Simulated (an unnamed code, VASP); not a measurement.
**Pd: VASP beside the unnamed code**

File INCAR:

```
ALGO = Normal
EDIFF = 1E-6
ENCUT = 520
GGA = PE
ISIF = 2
ISMEAR = -1
ISPIN = 2
LASPH = True
LCHARG = True
LELF = True
LMAXMIX = 4
LORBIT = 11
LREAL = False
LVHAR = True
LWAVE = False
MAGMOM = 0.6 0.6
NBANDS = 21
NELM = 150
PREC = Accurate
SIGMA = 0.05
```

Contents of KPOINTS:

```
k-points
0
Gamma
  14 14 7
```

File POSCAR:

```
Pd
1.0
    2.9415595524      0.0000000000      0.0000000000
   -1.4707797762      2.5474652992      0.0000000000
    0.0000000000      0.0000000000      4.8914521673
Pd
2
Direct
    0.6666666667      0.3333333333      0.7500000000
    0.3333333333      0.6666666667      0.2500000000
```

Input for the unnamed code:

```yaml
crystal:
  lattice:
    - [2.9415595524, 0.0, 0.0]
    - [-1.4707797762, 2.5474652992, 0.0]
    - [0.0, 0.0, 4.8914521673]
  atoms:
    - { symbol: Pd, position: [0.6666666667, 0.3333333333, 0.75], spin: 0.6 }
    - { symbol: Pd, position: [0.3333333333, 0.6666666667, 0.25], spin: 0.6 }
magnetization:
  spin_polarized: true
kpoints:
  mp_grid: { grid: [14, 14, 7] }
scf:
  occupations: { method: fermi_dirac, width: 0.05 }
  lower_state_search: "off"
hamiltonian:
  xc: pbe
  pseudopotentials: { kind: paw }
output:
  forces: true
  stress: true
  eigenvalues: true
  populations: true
  write_density: true
  write_potential: true
  elf: true
  volumetric_format: npy
```

Change from the starting cell: volume scaled by 1.18, PAW files.

Alike in both runs: task single point; functional PBE; k mesh 14 × 14 × 7; occupations fermi-dirac, width 0.05 eV; collinear spin.

|  | VASP | unnamed code |
| --- | --- | --- |
| version | VASP 6.6.1 | unnamed code |
| potentials or method | VASP PAW PBE potentials, release 64 (Pd) | PAW with the unnamed code's default frozen-core files, scalar-relativistic |
| plane-wave cutoff (eV) | 520 | 420 |
| valence electrons in the cell | 20 | 36 |

```csv
,VASP,unnamed code,unnamed code less VASP
pressure (GPa),-17.6,-17.5,+0.10
"traceless stress, the component that is largest in VASP (GPa)",0.08,0.11,+0.032
net moment per atom (μB),0.42,0.43,+0.001
size of the moment on the site where the two differ most (μB),0.43,0.44,+0.006
```

Site moments also hang on the region over which each program counts them. VASP's potentials hold 20 valence electrons a cell and the unnamed code's 36, so a difference there can come from the potentials and not from the codes.

How long it took:

- unnamed code: 11 s of wall time on 1 thread of an Arm Neoverse V2, started by `dft run input.yaml --threads 1 --pin off --max-ram 3072MiB --backend cpu --events-out ev --progress --plain --runs-dir out`.

Each time is that of a single run on a shared host, so it is rough. A run may also have computed things that aren't shown. The unnamed code was a development build.
